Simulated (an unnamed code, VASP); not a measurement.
# One calculation of LiNbO3, two programs

```xyz
20
Lattice="5.1374 0.0002 -0.0009 2.5685 4.8601 0.0052 0.0014 2.7056 8.4770" Properties=species:S:1:pos:R:3 pbc="T T T"
Li    2.5689    0.9760    1.2448
Li    5.1383    2.3289    5.4828
Li    2.5692    4.0824    3.3669
Li    5.1386    5.4353    7.6049
Nb    2.5685    4.7063    0.0543
Nb    5.1380    6.0591    4.2923
Nb    5.1377    2.9527    2.1702
Nb    2.5697    4.3054    6.4092
O     5.7903    4.7604    3.1021
O     6.0559    3.9330    0.5096
O     3.5664    4.2766    1.5867
O     1.6505    2.1792    2.6268
O     4.1404    2.5230    3.7031
O     3.2223    6.1131    7.3410
O     4.4850    1.6540    0.9803
O     3.4879    5.2857    4.7485
O     6.1358    5.6294    5.8248
O     4.2199    3.5321    6.8648
O     1.5724    3.8757    7.9420
O     1.9170    3.0067    5.2192
```

Alike in both runs: task single point; functional PBE; k mesh 6 × 6 × 4; occupations fermi-dirac, width 0.02 eV; no spin polarisation.

```csv
,VASP,unnamed code
version,VASP 6.6.1,unnamed code
potentials or method,"VASP PAW PBE potentials, release 64 (Li_sv, Nb_sv, O)","plane waves, PAW"
plane-wave cutoff (eV),520,420
valence electrons in the cell,136,136
```

|  | VASP | unnamed code | unnamed code less VASP |
| --- | --- | --- | --- |
| gap on the k mesh at the Fermi level (eV) | 3.58 | 3.60 | +0.014 |
| rms of the force components (eV/Å) | 0.058 | 0.057 | -0.0009 |

Atom by atom the forces differ by 0.009 eV/Å (rms over components). The functional is the same, so the differences come from potentials, cutoffs and numerics. The unnamed code's warnings: near symmetry operations not taken, structure snapped to symmetry.

Noted on VASP's run: the cutoff is under 1.25 times that of the potentials, so the pressure is a little rough.

How long it took:

|  | VASP | unnamed code |
| --- | --- | --- |
| wall time | not given | 3.4 s |
| run on | 4 cores (one MPI rank each) | 4 threads |
| processor | virtual AMD Turin | AMD EPYC 7R13 (Zen 3) |
| GPUs | none | 1 NVIDIA H100 GPU |
| launch command | `mpirun -np 4 vasp_std > vasp.out` | not recorded |

Each run was timed once on a shared host, so it is rough. A run may also have computed things that aren't shown. The unnamed code was a development build. These times show the scale of the cost.
